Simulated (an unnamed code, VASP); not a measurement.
# One calculation of P, two programs

File INCAR:

```
SYSTEM = P
ALGO     = Normal         ! electronic algorithm
EDIFF    = 1E-7           ! SCF threshold, eV
EDIFFG   = -0.01          ! ionic threshold
ENCUT    = 600            ! plane-wave cutoff, eV
GGA      = CA             ! functional
IBRION   = 2              ! ionic algorithm
ISIF     = 3              ! what is computed and relaxed
ISMEAR   = -1             ! smearing method
LASPH    = .True.         ! aspherical terms in the spheres
LCHARG   = .False.        ! write CHGCAR
LREAL    = .False.        ! projectors in reciprocal space
LWAVE    = .False.        ! write WAVECAR
NELM     = 80             ! most SCF steps
NSW      = 80             ! ionic steps
PREC     = Accurate       ! precision mode
SIGMA    = 0.1            ! smearing width, eV
```

File KPOINTS:

```
k-points
0
Gamma
  12 12 12
  0 0 0
```

Contents of POSCAR:

```
P
1.0
    2.5427581381      0.0000000000      0.0000000000
    0.0000000000      2.5427581381      0.0000000000
    0.0000000000      0.0000000000      2.5427581381
P
1
Direct
    0.0000000000      0.0000000000      0.0000000000
```

Input for the unnamed code:

```yaml
crystal:
  lattice:
    - [2.5427581381, 0.0, 0.0]
    - [0.0, 2.5427581381, 0.0]
    - [0.0, 0.0, 2.5427581381]
  atoms:
    - { symbol: P, position: [0.0, 0.0, 0.0] }
hamiltonian:
  xc: lda
  pseudopotentials:
    kind: paw
    paw:
      P: "pseudopotentials/P.paw"
basis:
  ecutwfc: 420
  fft_grid_basis: typed
kpoints:
  mp_grid: { grid: [12, 12, 12], shift: [0, 0, 0] }
magnetization:
  spin_polarized: false
scf:
  occupations: { method: fermi_dirac, width: 0.1 }
relax:
  max_steps: 60
  f_tol: 0.01
  cell: {}
```

Alike in both runs: task relaxation of cell and atoms; functional LDA; k mesh 12 × 12 × 12; occupations fermi-dirac, width 0.1 eV; no spin polarisation.

```csv
,VASP,unnamed code
version,VASP 6.6.1,unnamed code
potentials or method,"VASP PAW LDA potentials, release 64 (P), cutoff 600 eV","plane waves (420 eV) with PAW, scalar-relativistic"
valence electrons in the cell,5,5
```

|  | VASP | unnamed code | unnamed code less VASP |
| --- | --- | --- | --- |
| relaxed volume (Å³/atom) | 13.93 | 13.95 | +0.026 |
| relaxed cell length with the largest relative difference (Å) | 2.406 | 2.407 | +0.0015 |

LDA's correlation is that of Perdew and Zunger in VASP and of Perdew and Wang (1992) in the unnamed code.

Noted on VASP's run: the volume moved by over 15 %.

How long it took:

|  | unnamed code | VASP |
| --- | --- | --- |
| wall time | 2 s | not given |
| run on | 2 threads | 1 core |
| processor | Arm Neoverse V2 | Intel Xeon Platinum 8488C (Sapphire Rapids) |
| launch command | `dft run input.yaml --threads 2 --pin off --max-ram 5120MiB --backend cpu --events-out ev --progress --plain --runs-dir out` | `mpirun -np 1 vasp_std > vasp.out` |

Each run was timed once on a host shared with other jobs, which can slow it. The unnamed code's time covers its whole relaxation, of 6 steps. The unnamed code was a development build.
